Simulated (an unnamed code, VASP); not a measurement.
## KTaO3 in VASP and in the unnamed code

```
CELL_PARAMETERS angstrom
4.00334 0.25021 0.25021
0.25021 4.00334 0.25021
0.25021 0.25021 4.00334
ATOMIC_POSITIONS crystal
K 0.50000 0.50000 0.50000
Ta 0.00000 0.00000 0.00000
O 0.50000 0.00000 0.00000
O 0.00000 0.50000 0.00000
O 0.00000 0.00000 0.50000
```

Alike in both runs: task single point; functional r2SCAN; k mesh 6 × 6 × 6; occupations gaussian, width 0.05 eV; no spin polarisation.

```csv
,VASP,unnamed code
version,VASP 6.6.1,unnamed code
potentials or method,"VASP PAW PBE potentials, release 64 (K_sv, Ta_pv, O)","scalar-relativistic, plane waves, PAW"
plane-wave cutoff (eV),520,500
valence electrons in the cell,38,40
```

VASP gave:

| Item | Value |
| --- | --- |
| gap on the k mesh at the Fermi level (eV) | 1.93 |
| least direct gap on the mesh (eV) | 2.26 |
| pressure (GPa) | 0.8 |
| traceless stress, the component that is largest in VASP (GPa) | -13.51 |

Problem. What did the unnamed code give for the same quantities?

Solution. gap on the k mesh at the Fermi level (eV): 1.96; least direct gap on the mesh (eV): 2.29; pressure (GPa): -0.1; traceless stress, the component that is largest in VASP (GPa): -13.52.

VASP's potentials were made for PBE, not for r2SCAN. VASP's potentials hold 38 valence electrons a cell and the unnamed code's 40, so a difference there can come from the potentials and not from the codes.

Neither program's run includes spin-orbit coupling.

Time and hardware:

|  | VASP | unnamed code |
| --- | --- | --- |
| wall time | not given | 4.2 s |
| run on | 1 core | 1 thread |
| processor | Intel Xeon 6975P-C (Granite Rapids) | virtual AMD Turin (Zen 5) |
| launch command | `mpirun -np 1 vasp_std > vasp.out` | `dft run input.yaml --threads 1 --pin off --max-ram 2560MiB --backend cpu --events-out ev --progress --plain --runs-dir out` |

Each run was timed once on a shared host, so it is rough. A time includes anything else that the run computed. The unnamed code was a development build. These times show the scale of the cost.
